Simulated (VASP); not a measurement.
# Co (P6_3/mmc) in VASP: a series of runs, part 2 of 2

VASP 6.6.1. The steps go on from the part before.

### 3 Single point, LDA

INCAR

```
PREC = Accurate ; ENCUT = 520
EDIFF = 1E-6 ; ISMEAR = -1
SIGMA = 1.0 ; LREAL = F
LASPH = T ; NELM = 100
ALGO = Normal ; ISIF = 2
LWAVE = F ; LCHARG = F
GGA = CA ; NBANDS = 16
```

KPOINTS

```
regular mesh
0
Gamma
  15 15 8
```

POSCAR

```
Co
1.0
    2.3995686430      0.0000000000      0.0000000000
   -1.1997843215      2.0780874030      0.0000000000
    0.0000000000      0.0000000000      3.8656883379
Co
2
Direct
    0.3333333333      0.6666666667      0.2500000000
    0.6666666667      0.3333333333      0.7500000000
```

Potentials or basis: VASP PAW LDA potentials, release 64 (Co).

Started as:

```bash
$ cat potpaw_LDA.64/Co/POTCAR > POTCAR
$ mpirun -np 1 vasp_std > vasp.out
```

OUTCAR:

```text
PREC = Accurate
   ENCUT = 520
   EDIFF = 1E-6
   ISMEAR = -1
   LREAL = F
   LASPH = T
   NELM = 100
   ISIF = 2
   GGA = CA

 ion  position               nearest neighbor table
   1  0.333  0.667  0.250-   2 2.38   2 2.38   2 2.38   2 2.38   2 2.38   2 2.38
   2  0.667  0.333  0.750-   1 2.38   1 2.38   1 2.38   1 2.38   1 2.38   1 2.38

  LATTYP: Found a hexagonal cell.
 ALAT       =     2.3995686430
 C/A-ratio  =     1.6109930213

  Lattice vectors:

 A1 = (   2.3995686430,   0.0000000000,   0.0000000000)
 A2 = (  -1.1997843215,   2.0780874030,   0.0000000000)
 A3 = (   0.0000000000,   0.0000000000,   3.8656883379)

Analysis of symmetry for initial positions (statically):
=====================================================================
 Subroutine PRICEL returns:
 Original cell was already a primitive cell.

 Routine SETGRP: Setting up the symmetry group for a
 hexagonal supercell.

 Subroutine GETGRP returns: Found 24 space group operations
[... 158 lines left out ...]

 Free energy of the ion-electron system (eV)
  ---------------------------------------------------
  ext. energy  EPLUGINS =         0.00000000
  ---------------------------------------------------
  free energy    TOTEN  =       -20.82754315 eV

  energy without entropy =      -13.09612369  energy(sigma->0) =      -16.96183342

 E-fermi :  12.2624     XC(G=0): -14.4606

 val. band max:       12.2613192742   @ k =   0.4000   0.1333   0.0000
 cond. band min:      12.2629533418   @ k =   0.2667   0.2667   0.5000
 fundamental gap:      0.0016340676
 Fermi energy:        12.2624249827

 k-point     1 :       0.0000    0.0000    0.0000
  band No.  band energies     occupation
      1       2.1967      1.99991
      2       6.5205      1.99360
      3       9.8062      1.84203
      4       9.8062      1.84203
      5       9.8064      1.84200
      6      10.2240      1.76954
[... 433 lines left out ...]
      3       7.6020      1.98125
      4       8.6799      1.94589
      5       9.4005      1.89187
      6       9.6682      1.86098
[... 8 lines left out ...]
     15      24.4836      0.00001
     16      26.5892      0.00000

 [... further k-points ...]
[... 5 lines left out ...]
  --------------------------------------------------------------------------------------
  -------------------------------------------------------------------------------------
  Total        3.8647636      3.8647636      4.3707911     -0.0000000     -0.0000000      0.0000000
  in kB      321.2252602    321.2252602    363.2844517     -0.0000000     -0.0000000      0.0000000
  external PRESSURE =     335.2449907 kB  Pullay stress =       0.0000000 kB

 VOLUME and BASIS-vectors are now :
 -----------------------------------------------------------------------------
  energy-cutoff  :      520.00
  volume of cell :       19.28
      direct lattice vectors                 reciprocal lattice vectors
     2.399568643  0.000000000  0.000000000     0.416741568  0.240605857  0.000000000
    -1.199784321  2.078087403  0.000000000     0.000000000  0.481211713  0.000000000
     0.000000000  0.000000000  3.865688338     0.000000000  0.000000000  0.258686141

 POSITION                                       TOTAL-FORCE (eV/Angst)
 -----------------------------------------------------------------------------------
     -0.00000      1.38539      0.96642         0.000000      0.000000      0.000000
      1.19978      0.69270      2.89927        -0.000000     -0.000000      0.000000
 -----------------------------------------------------------------------------------
    total drift:                                0.000000     -0.000000     -0.000000

  FREE ENERGIE OF THE ION-ELECTRON SYSTEM (eV)
  ---------------------------------------------------
  free  energy   TOTEN  =       -20.8275431502 eV

  energy  without entropy=      -13.0961236920  energy(sigma->0) =      -16.96183342
```

stdout:

```text
POSCAR found type information on POSCAR Co
 POSCAR found :  1 types and       2 ions
 scaLAPACK will be used
 LDA part: xc-table for (Slater(with rela. corr.)+CA(PZ))
 , standard interpolation
 POSCAR, INCAR and KPOINTS ok, starting setup
 FFT: planning ... GRIDC
 FFT: planning ... GRID_SOFT
 FFT: planning ... GRID
 WAVECAR not read
 entering main loop
```

Run time: 63 s. Hardware: 1 thread of AMD EPYC 7R13, shared host; peak memory 0.12 GiB.

Results:

```
Free energy            : -20.8275 eV
Pressure               : 33.5 GPa
Band gap on the k mesh : zero (bands 9 and 10 overlap by 1.78 eV)
```

Stress tensor (GPa, compression positive):
```
32.12  0.00  0.00
 0.00 32.12  0.00
 0.00  0.00 36.33
```

Caveat: the cell stands under pressure; so wide a smearing shifts energies and pressures; the run has no spin polarisation.

### 4 Single point, LDA

INCAR

```
ALGO = Normal
EDIFF = 1E-7
ENCUT = 520
GGA = CA
ISIF = 2
ISMEAR = -1
LASPH = True
LCHARG = False
LREAL = False
LWAVE = False
NBANDS = 16
NELM = 100
PREC = Accurate
SIGMA = 0.1
```

KPOINTS

```
k-points
0
Gamma
  25 25 13
```

POSCAR is that of step 3.

Potentials or basis: VASP PAW LDA potentials, release 64 (Co).

Started as:

```bash
$ cat potpaw_LDA.64/Co/POTCAR > POTCAR
$ mpirun -np 1 vasp_std > vasp.out
```

OUTCAR:

```text
EDIFF = 1E-7
   ENCUT = 520
   GGA = CA
   ISIF = 2
   ISMEAR = -1
   LASPH = True
   LREAL = False
   NELM = 100
   PREC = Accurate

 ion  position               nearest neighbor table
   1  0.333  0.667  0.250-   2 2.38   2 2.38   2 2.38   2 2.38   2 2.38   2 2.38
   2  0.667  0.333  0.750-   1 2.38   1 2.38   1 2.38   1 2.38   1 2.38   1 2.38

  LATTYP: Found a hexagonal cell.
 ALAT       =     2.3995686430
 C/A-ratio  =     1.6109930213

  Lattice vectors:

[... 194 lines left out ...]
      6      10.0696      2.00000
[... 433 lines left out ...]
      3       7.2698      2.00000
      4       9.2336      2.00000
      5       9.4398      2.00000
      6       9.7072      2.00000
[... 8 lines left out ...]
     15      26.4500      0.00000
     16      27.3068      0.00000

 [... further k-points ...]
[... 5 lines left out ...]
  --------------------------------------------------------------------------------------
  -------------------------------------------------------------------------------------
  Total       -0.1045888     -0.1045888     -0.1171115     -0.0000000      0.0000000      0.0000000
  in kB       -8.6930432     -8.6930432     -9.7338906     -0.0000000      0.0000000      0.0000000
  external PRESSURE =      -9.0399923 kB  Pullay stress =       0.0000000 kB

 VOLUME and BASIS-vectors are now :
 -----------------------------------------------------------------------------
  energy-cutoff  :      520.00
  volume of cell :       19.28
      direct lattice vectors                 reciprocal lattice vectors
     2.399568643  0.000000000  0.000000000     0.416741568  0.240605857  0.000000000
    -1.199784321  2.078087403  0.000000000     0.000000000  0.481211713  0.000000000
     0.000000000  0.000000000  3.865688338     0.000000000  0.000000000  0.258686141

 POSITION                                       TOTAL-FORCE (eV/Angst)
 -----------------------------------------------------------------------------------
     -0.00000      1.38539      0.96642         0.000000     -0.000000      0.000000
      1.19978      0.69270      2.89927        -0.000000      0.000000      0.000000
 -----------------------------------------------------------------------------------
    total drift:                                0.000000     -0.000000     -0.000000

  FREE ENERGIE OF THE ION-ELECTRON SYSTEM (eV)
  ---------------------------------------------------
  free  energy   TOTEN  =       -16.1604170440 eV

  energy  without entropy=      -15.9978244127  energy(sigma->0) =      -16.07912073
```

stdout:

```text
POSCAR found type information on POSCAR Co
 POSCAR found :  1 types and       2 ions
 scaLAPACK will be used
 LDA part: xc-table for (Slater(with rela. corr.)+CA(PZ))
 , standard interpolation
 POSCAR, INCAR and KPOINTS ok, starting setup
 FFT: planning ... GRIDC
 FFT: planning ... GRID_SOFT
 FFT: planning ... GRID
 WAVECAR not read
 entering main loop
```

Wall time 2.8 min (1 thread of AMD EPYC 7R13, shared host); peak memory 0.19 GiB.

Results:

```yaml
Free_energy: -16.1604 eV
Pressure: -0.9 GPa
Band_gap_on_the_k_mesh: zero (bands 9 and 10 overlap by 1.72 eV)
```

Caveat: the run has no spin polarisation.

### 5 The runs side by side

```csv
k mesh,smearing,gap on the mesh (eV),pressure (GPa)
15 × 15 × 8,fermi-dirac 0.6 eV,none,15.1
15 × 15 × 8,fermi-dirac 1 eV,none,33.5
25 × 25 × 13,fermi-dirac 0.1 eV,none,-0.9
```

Alike in all rows: task single point; level LDA; potentials or basis VASP PAW LDA potentials, release 64 (Co); no spin polarisation; cell as given; cutoff (eV) 520.

Caveats: the run has no spin polarisation; the cell stands under pressure (at least some runs); so wide a smearing shifts energies and pressures (at least some runs).

Total energies depend on the potentials used, so only differences within one code and one set of settings carry meaning.
